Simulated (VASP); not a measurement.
Wanted: the native input for a VASP 6.6.1 run.

```yaml
Task: single point
Functional: PBEsol
Potentials_or_basis: VASP PAW PBE potentials, release 64 (Cs_sv, H)
Cutoff: 400 eV
k_mesh: 7 × 5 × 1
Occupations: fermi-dirac, width 0.02 eV
Spin: no spin polarisation
Dipole_correction: yes
k_mesh_for_the_DOS: 11 × 8 × 1
Occupations_for_the_DOS: tetrahedron
Further_INCAR_settings: ALGO = Normal; EDIFF = 1e-06; NELMDL = -8
```

System: CsH, a slab with vacuum.

```
CELL_PARAMETERS angstrom
4.41964 0.00000 0.00000
0.00000 6.25031 0.00000
0.00000 0.00000 18.20980
ATOMIC_POSITIONS crystal
Cs 0.25000 0.00000 0.43932
Cs 0.75000 0.50000 0.56068
H 0.25000 0.50000 0.43932
H 0.75000 0.00000 0.56068
```

The input as run:

POSCAR

```
CsH
1.0
    4.4196356247      0.0000000000      0.0000000000
    0.0000000000      6.2503086412      0.0000000000
    0.0000000000      0.0000000000     18.2098000000
Cs H
2 2
Direct
    0.2500000000      0.0000000000      0.4393233915
    0.7500000000      0.5000000000      0.5606766085
    0.2500000000      0.5000000000      0.4393233915
    0.7500000000      0.0000000000      0.5606766085
```

INCAR.step1

```
PREC = Accurate
ENCUT = 400
EDIFF = 1E-6
ISMEAR = -1
SIGMA = 0.02
LREAL = F
LASPH = T
NELM = 120
ALGO = Normal
ISIF = 2
LWAVE = F
LCHARG = T
LDIPOL = T
IDIPOL = 3
DIPOL = 0.5 0.5 0.500
GGA = PS
NBANDS = 18
GGA_COMPAT = F
NEDOS = 2001
LORBIT = 11
NELMDL = -8
```

KPOINTS.step1

```
regular mesh
0
Gamma
  7 5 1
```

INCAR.step2

```
PREC = Accurate
ENCUT = 400
EDIFF = 1E-6
ISMEAR = -5
SIGMA = 0.02
LREAL = F
LASPH = T
NELM = 120
ALGO = Normal
ISIF = 2
LWAVE = F
LCHARG = F
LDIPOL = T
IDIPOL = 3
DIPOL = 0.5 0.5 0.500
GGA = PS
LORBIT = 11
NEDOS = 1001
ICHARG = 11
GGA_COMPAT = F
NELMDL = -8
```

KPOINTS.step2

```
regular mesh
0
Gamma
  11 8 1
```

Potentials or basis: VASP PAW PBE potentials, release 64 (Cs_sv, H).

Command:

```sh
$ cat potpaw_PBE.64/Cs_sv/POTCAR potpaw_PBE.64/H/POTCAR > POTCAR
$ cp INCAR.step1 INCAR
$ cp KPOINTS.step1 KPOINTS
$ mpirun -np 1 vasp_std > vasp.out
$ cp INCAR.step2 INCAR
$ cp KPOINTS.step2 KPOINTS
$ mpirun -np 1 vasp_std > vasp.out
```

Results of the run:

The valence electrons inside the program's atomic spheres are Cs 6.57; H 0.47.

Wall time 2.9 min on 1 thread of Intel Xeon 8481C, with other jobs on the host, peak memory 0.42 GiB.
